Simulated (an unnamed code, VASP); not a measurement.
**Nb2Sn2S: VASP beside the unnamed code**

```
Nb Sn S
1.0
     3.50918    0.00000    0.00000
    -1.75459    3.03904    0.00000
     0.00000    0.00000    9.86996
Nb Sn S
2 2 1
Direct
  0.33333 0.66667 0.12841
  0.66667 0.33333 0.87159
  0.33333 0.66667 0.63852
  0.66667 0.33333 0.36148
  0.00000 0.00000 0.00000
```

Change from the starting cell: species swapped into the Tm2SO2 type (P-3m1, No. 164).

Alike in both runs: functional PBE; k mesh 6 × 6 × 4; occupations gaussian, width 0.1 eV; no spin polarisation.

The unnamed code relaxed the structure, and its values are those at the end. VASP's run is a single point on that final structure, the one shown.

|  | VASP | unnamed code |
| --- | --- | --- |
| version | VASP 6.6.1 | unnamed code |
| potentials or method | VASP PAW PBE potentials, release 64 (Nb_sv, Sn_d, S), cutoff 520 eV | scalar-relativistic, plane waves, PAW |
| valence electrons in the cell | 60 | 60 |

|  | VASP | unnamed code | unnamed code less VASP |
| --- | --- | --- | --- |
| gap on the k mesh at the Fermi level (eV) | none | none | - |
| pressure (GPa) | -0.1 | 0.1 | +0.22 |
| rms of the force components (eV/Å) | 0.004 | 0.005 | +0.0007 |

A gap of «none» marks a metal or a gap that the smearing closes.

Time and hardware:

|  | VASP | unnamed code |
| --- | --- | --- |
| wall time | not given | 98 s |
| run on | 1 core | 1 thread |
| processor | Intel Xeon 6975P-C | Arm Neoverse V2 |
| launch command | `mpirun -np 1 vasp_std > vasp.out` | `dft run input.yaml --threads 1 --pin off --max-ram 2560MiB --backend cpu --events-out ev --progress --plain --runs-dir out` |

Each run was timed once on a host shared with other jobs, which can slow it. The unnamed code's time covers its whole relaxation, of 21 steps. The unnamed code was a development build. These times show the scale of the cost.
